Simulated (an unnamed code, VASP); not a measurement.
# Two plane-wave programs on SiC

```
CELL_PARAMETERS angstrom
0.04892 2.17400 2.17400
2.22291 0.00000 2.22291
2.17400 2.17400 0.04892
ATOMIC_POSITIONS crystal
Si 0.00000 0.00000 0.00000
C 0.75000 0.75000 0.75000
```

Change from the starting cell: strain +0.0450 x Voigt [0, 0, 0, 0, 1, 0], atoms carried along.

Alike in both runs: task single point; functional r2SCAN; k mesh 12 × 12 × 12; occupations gaussian, width 0.05 eV; no spin polarisation.

|  | VASP | unnamed code |
| --- | --- | --- |
| version | VASP 6.6.1 | unnamed code |
| potentials or method | VASP PAW PBE potentials, release 64 (Si, C) | scalar-relativistic, plane waves, PAW |
| plane-wave cutoff (eV) | 520 | 500 |
| valence electrons in the cell | 8 | 8 |

The unnamed code gave:

* gap on the k mesh at the Fermi level (eV): 1.49
* least direct gap on the mesh (eV): 4.60
* pressure (GPa): 1.9
* traceless stress, the component that is largest in VASP (GPa): -13.01
* rms of the force components (eV/Å): 0.208

Question: Estimate VASP's values.

Answer: gap on the k mesh at the Fermi level (eV): 1.50; least direct gap on the mesh (eV): 4.61; pressure (GPa): 1.7; traceless stress, the component that is largest in VASP (GPa): -13.07; rms of the force components (eV/Å): 0.207.

VASP's potentials were made for PBE, not for r2SCAN. Atom by atom the forces differ by 0.002 eV/Å (rms over components).

Time and hardware:

- unnamed code: 4.8 s of wall time on 1 thread of an Intel Xeon 6975P-C (Granite Rapids), started by `dft run input.yaml --threads 1 --pin off --max-ram 2560MiB --backend cpu --events-out ev --progress --plain --runs-dir out`.

Each time is that of a single run on a host shared with other jobs, which can slow it. A run may also have computed things that aren't shown. The unnamed code was a development build.
